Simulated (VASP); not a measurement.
# AcSb (Pm-3m) in VASP: further runs

The runs below take AcSb through single point, with PBE.

Program: VASP 6.6.1. These are calculated values, not measurements. Logs are shortened: lines on timing, memory, paths and dates and some standing lists are left out, and cuts for length are marked.

## 1. The cell of the first run

It takes space group Pm-3m (No. 221, cubic). The conventional cell has a = 4.291 Å, b = 4.291 Å, c = 4.291 Å, α = 90.00°, β = 90.00°, γ = 90.00°. Within 4.9 Å of Ac (site symmetry m-3m) lie 8 Sb at 3.72 Å and 6 Ac at 4.29 Å. Within 4.9 Å of Sb (site symmetry m-3m) lie 8 Ac at 3.72 Å and 6 Sb at 4.29 Å.

## 2. Single point, PBE

INCAR

```
  ALGO = Normal
  EDIFF = 1E-6
  ENCUT = 500
  GGA = PE
  GGA_COMPAT = False
  ISIF = 2
  ISMEAR = 0
  LASPH = True
  LCHARG = False
  LMAXMIX = 6
  LREAL = False
  LWAVE = False
  NBANDS = 15
  NELM = 200
  PREC = Accurate
  SIGMA = 0.05
```

KPOINTS

```
k-points
0
Gamma
  4 4 4
```

POSCAR

```
AcSb
1.0
    4.2914370787      0.0000000000      0.0000000000
    0.0000000000      4.2914370787      0.0000000000
    0.0000000000      0.0000000000      4.2914370787
Ac Sb
1 1
Direct
    0.0000000000      0.0000000000      0.0000000000
    0.5000000000      0.5000000000      0.5000000000
```

Potentials or basis: VASP PAW PBE potentials, release 64 (Ac, Sb).

Started as:

```sh
cat potpaw_PBE.64/Ac/POTCAR potpaw_PBE.64/Sb/POTCAR > POTCAR
mpirun -np 1 vasp_std > vasp.out
```

OUTCAR:

```text
EDIFF = 1E-6
   ENCUT = 500
   GGA = PE
   ISIF = 2
   ISMEAR = 0
   LASPH = True
   LREAL = False
   NELM = 200
   PREC = Accurate

 ion  position               nearest neighbor table
   1  0.000  0.000  0.000-   2 3.72   2 3.72   2 3.72   2 3.72   2 3.72   2 3.72   2 3.72   2 3.72

   2  0.500  0.500  0.500-   1 3.72   1 3.72   1 3.72   1 3.72   1 3.72   1 3.72   1 3.72   1 3.72

  LATTYP: Found a simple cubic cell.
 ALAT       =     4.2914370787

  Lattice vectors:

 A1 = (   4.2914370787,   0.0000000000,   0.0000000000)
 A2 = (   0.0000000000,   4.2914370787,   0.0000000000)
 A3 = (   0.0000000000,   0.0000000000,   4.2914370787)

Analysis of symmetry for initial positions (statically):
=====================================================================
 Subroutine PRICEL returns:
 Original cell was already a primitive cell.

 Routine SETGRP: Setting up the symmetry group for a
 simple cubic supercell.

 Subroutine GETGRP returns: Found 48 space group operations
 (whereof 48 operations were pure point group operations)
 out of a pool of 48 trial point group operations.

The static configuration has the point symmetry O_h .

Analysis of symmetry for dynamics (positions and initial velocities):
=====================================================================
 Subroutine PRICEL returns:
 Original cell was already a primitive cell.

 Routine SETGRP: Setting up the symmetry group for a
 simple cubic supercell.

 Subroutine GETGRP returns: Found 48 space group operations
 (whereof 48 operations were pure point group operations)
 out of a pool of 48 trial point group operations.

The dynamic configuration has the point symmetry O_h .

 Subroutine INISYM returns: Found 48 space group operations
 (whereof 48 operations are pure point group operations),
 and found     1 'primitive' translations

----------------------------------------------------------------------------------------

                                     Primitive cell

  volume of cell :      79.0330

  direct lattice vectors                    reciprocal lattice vectors
     4.291437079  0.000000000  0.000000000     0.233022175  0.000000000  0.000000000
     0.000000000  4.291437079  0.000000000     0.000000000  0.233022175  0.000000000
     0.000000000  0.000000000  4.291437079     0.000000000  0.000000000  0.233022175

  length of vectors
     4.291437079  4.291437079  4.291437079     0.233022175  0.233022175  0.233022175

  position of ions in fractional coordinates (direct lattice)
     0.000000000  0.000000000  0.000000000
     0.500000000  0.500000000  0.500000000

  ion indices of the primitive-cell ions
   primitive index   ion index
                 1           1
                 2           2

----------------------------------------------------------------------------------------

 KPOINTS: k-points

Automatic generation of k-mesh.
 Grid dimensions read from file:
 generate k-points for:    4    4    4

 Generating k-lattice:

  Cartesian coordinates                     Fractional coordinates (reciprocal lattice)
     0.058255544  0.000000000  0.000000000     0.250000000  0.000000000  0.000000000
     0.000000000  0.058255544  0.000000000     0.000000000  0.250000000  0.000000000
     0.000000000  0.000000000  0.058255544     0.000000000  0.000000000  0.250000000

  Length of vectors
     0.058255544  0.058255544  0.058255544

  Shift w.r.t. Gamma in fractional coordinates (k-lattice)
     0.000000000  0.000000000  0.000000000

 Subroutine IBZKPT returns following result:
 ===========================================

 Found     10 irreducible k-points:

 Following reciprocal coordinates:
            Coordinates               Weight
  0.000000  0.000000  0.000000      1.000000
  0.250000  0.000000  0.000000      6.000000
  0.500000  0.000000  0.000000      3.000000
  0.250000  0.250000  0.000000     12.000000
  0.500000  0.250000  0.000000     12.000000
  0.500000  0.500000  0.000000      3.000000
  0.250000  0.250000  0.250000      8.000000
  0.500000  0.250000  0.250000     12.000000
  0.500000  0.500000  0.250000      6.000000
  0.500000  0.500000  0.500000      1.000000
   k-points           NKPTS =     10   k-points in BZ     NKDIM =     10   number of bands    NBANDS=     15
   number of dos      NEDOS =    301   number of ions     NIONS =      2
   total plane-waves  NPLWV =  32768
   dimension x,y,z NGX =    32 NGY =   32 NGZ =   32
   dimension x,y,z NGXF=    64 NGYF=   64 NGZF=   64
   ions per type =               1   1
   NGX,Y,Z   is equivalent  to a cutoff of  12.40, 12.40, 12.40 a.u.
   NGXF,Y,Z  is equivalent  to a cutoff of  24.79, 24.79, 24.79 a.u.
 SYSTEM =  unknown system
   PREC   = accura    normal or accurate (medium, high low for compatibility)
   ISTART =      0    job   : 0-new  1-cont  2-samecut
   ICHARG =      2    charge: 1-file 2-atom 10-const
   ISPIN  =      1    spin polarized calculation?
   LNONCOLLINEAR =      F non collinear calculations
   LSORBIT =      F    spin-orbit coupling
   LASPH  =      T    aspherical Exc in radial PAW
   ENCUT  =  500.0 eV  36.75 Ry    6.06 a.u.   7.82  7.82  7.82*2*pi/ulx,y,z
   NELM   =    200;   NELMIN=  2; NELMDL= -5     # of ELM steps
   EDIFF  = 0.1E-05   stopping-criterion for ELM
   LREAL  =      F    real-space projection
   EDIFFG = 0.1E-04   stopping-criterion for IOM
   NSW    =      0    number of steps for IOM
   IBRION =     -1    ionic relax: 0-MD 1-quasi-New 2-CG
   NFREE  =      0    steps in history (QN), initial steepest desc. (CG)
   ISIF   =      2    stress and relaxation
   ISYM   =      2    0-nonsym 1-usesym 2-fastsym
   POTIM  = 0.5000    time-step for ionic-motion
   TEBEG  =    0.0;   TEEND  =   0.0 temperature during run
   PSTRESS=    0.0 pullay stress
   NELECT =      16.0000    total number of electrons
   NUPDOWN=      -1.0000    fix difference up-down
   EMIN   =  10.00;   EMAX   =-10.00  energy-range for DOS
   EFERMI =   0.00;   METHOD = LEGACY
   ISMEAR =     0;   SIGMA  =   0.05  broadening in eV -4-tet -1-fermi 0-gaus
   EFERMI_NEDOS =   21; number of points for ismear=-14 and -15
   IALGO  =     38    algorithm
   IMIX   =      4    mixing-type and parameters
     AMIX     =   0.40;   BMIX     =  1.00
     AMIX_MAG =   1.60;   BMIX_MAG =  1.00
  volume/ion in A,a.u.               =      39.52       266.67
  Fermi-wavevector in a.u.,A,eV,Ry     =   0.961270  1.816537 12.572329  0.924040
  Thomas-Fermi vector in A             =   2.090627
   LORBIT       =      0    0 simple, 1 ext, 2 COOP (PROOUT), +10 PAW based schemes
   GGA     = PE    functional components
   LHFCALC =     F    Hartree Fock is set to
   AEXX    =    0.0000 exact exchange contribution
   IVDW    =     0    specifies the selected vdW correction
   LEPSILON=     F    determine dielectric tensor
   LRPA    =     F    only Hartree local field effects (RPA)
 non-spin polarized calculation
 Gauss-broadening in eV      SIGMA  =   0.05
  energy-cutoff  :      500.00
  volume of cell :       79.03
 maximum number of plane-waves:      2022
 NGX is ok and might be reduce to    32
   NGX = 15   NGY = 15   NGZ = 15

 number of electron      16.0000002 magnetization

 Free energy of the ion-electron system (eV)
  ---------------------------------------------------
  ext. energy  EPLUGINS =         0.00000000
  ---------------------------------------------------
  free energy    TOTEN  =        -9.88993294 eV

  energy without entropy =       -9.88778019  energy(sigma->0) =       -9.88885657

 E-fermi :   5.7701     XC(G=0):  -9.2347

 val. band max:        5.6805352430   @ k =   0.2500   0.2500   0.0000
 cond. band min:       5.8016546701   @ k =   0.2500   0.0000   0.0000
 fundamental gap:      0.1211194271
 Fermi energy:         5.7701244774

 k-point     1 :       0.0000    0.0000    0.0000
  band No.  band energies     occupation
      1     -30.1456      2.00000
      2      -9.6513      2.00000
      3      -9.6513      2.00000
      4      -9.6513      2.00000
      5      -3.2116      2.00000
      6       5.5286      2.00000
      7       5.5286      2.00000
      8       6.0126      0.00000
      9       6.0126      0.00000
     10       6.0126      0.00000
     11       7.2526      0.00000
     12       9.4845      0.00000
     13       9.4845      0.00000
     14       9.4845      0.00000
     15      10.0461      0.00000

 k-point     2 :       0.2500    0.0000    0.0000
  band No.  band energies     occupation
      1     -30.1399      2.00000
      2      -9.8643      2.00000
      3      -9.6307      2.00000
      4      -9.6307      2.00000
      5      -2.7582      2.00000
      6       3.3964      2.00000
      7       5.6119      1.99999
      8       5.6119      1.99999
      9       5.8017      0.37250
     10       7.0963      0.00000
     11       9.3894      0.00000
     12       9.4897      0.00000
     13       9.4897      0.00000
     14       9.5028      0.00000
     15       9.6232      0.00000

 k-point     3 :       0.5000    0.0000    0.0000
  band No.  band energies     occupation
      1     -30.1342      2.00000
      2     -10.0612      2.00000
      3      -9.6100      2.00000
      4      -9.6100      2.00000
      5      -2.2006      2.00000
      6       2.0355      2.00000
      7       5.2577      2.00000
      8       5.2577      2.00000
      9       6.1808      0.00000
     10       8.6532      0.00000
     11       9.4552      0.00000
     12       9.8255      0.00000
     13       9.8826      0.00000
     14       9.8826      0.00000
     15      10.2775      0.00000
[... 91 lines left out ...]
 k-point     9 :       0.5000    0.5000    0.2500
  band No.  band energies     occupation
      1     -30.1175      2.00000
      2      -9.9418      2.00000
      3      -9.9418      2.00000
      4      -9.7489      2.00000
      5      -2.0131      2.00000
      6       3.4400      2.00000
      7       3.4400      2.00000
      8       4.2059      2.00000
      9       6.7365      0.00000
     10       8.6461      0.00000
     11       8.6461      0.00000
     12      10.1242      0.00000
     13      10.1242      0.00000
     14      10.1414      0.00000
     15      10.7384      0.00000

 k-point    10 :       0.5000    0.5000    0.5000
  band No.  band energies     occupation
      1     -30.1121      2.00000
      2      -9.9113      2.00000
      3      -9.9113      2.00000
      4      -9.9113      2.00000
      5      -1.6786      2.00000
      6       2.9570      2.00000
      7       2.9570      2.00000
      8       2.9570      2.00000
      9       9.2847      0.00000
     10       9.2847      0.00000
     11       9.2847      0.00000
     12      10.8227      0.00000
     13      10.8227      0.00000
     14      10.8227      0.00000
     15      10.8276      0.00000

------------------------ aborting loop because EDIFF is reached ----------------------------------------

  FORCE on cell =-STRESS in cart. coord.  units (eV):
  Direction    XX          YY          ZZ          XY          YZ          ZX
  --------------------------------------------------------------------------------------
  -------------------------------------------------------------------------------------
  Total       -2.6393357     -2.6393357     -2.6393357     -0.0000000      0.0000000     -0.0000000
  in kB      -53.5053195    -53.5053195    -53.5053195     -0.0000000      0.0000000     -0.0000000
  external PRESSURE =     -53.5053195 kB  Pullay stress =       0.0000000 kB

 VOLUME and BASIS-vectors are now :
 -----------------------------------------------------------------------------
  energy-cutoff  :      500.00
  volume of cell :       79.03
      direct lattice vectors                 reciprocal lattice vectors
     4.291437079  0.000000000  0.000000000     0.233022175  0.000000000  0.000000000
     0.000000000  4.291437079  0.000000000     0.000000000  0.233022175  0.000000000
     0.000000000  0.000000000  4.291437079     0.000000000  0.000000000  0.233022175

 POSITION                                       TOTAL-FORCE (eV/Angst)
 -----------------------------------------------------------------------------------
      0.00000      0.00000      0.00000         0.000000      0.000000      0.000000
      2.14572      2.14572      2.14572         0.000000      0.000000      0.000000
 -----------------------------------------------------------------------------------
    total drift:                                0.000000      0.000000     -0.000000

  FREE ENERGIE OF THE ION-ELECTRON SYSTEM (eV)
  ---------------------------------------------------
  free  energy   TOTEN  =        -9.8899329403 eV

  energy  without entropy=       -9.8877801913  energy(sigma->0) =       -9.88885657
```

It took 11 s on 1 thread of Intel Xeon Platinum 8375C at 2.90GHz (Ice Lake), shared host; peak memory 0.19 GiB.

What came out:

| Item | Value |
| --- | --- |
| Free energy | -9.8899 eV |
| Pressure | -5.4 GPa |
| Band gap on the k mesh | zero (bands 8 and 9 overlap by 0.21 eV) |

Caveat: the k points lie up to 0.37 Å⁻¹ apart; spin-orbit coupling is left out, which moves the levels of the heavy elements.

(Continued in part 2 of 2.)

The gap in the log of VASP goes by the Fermi energy; the results here count the filled bands.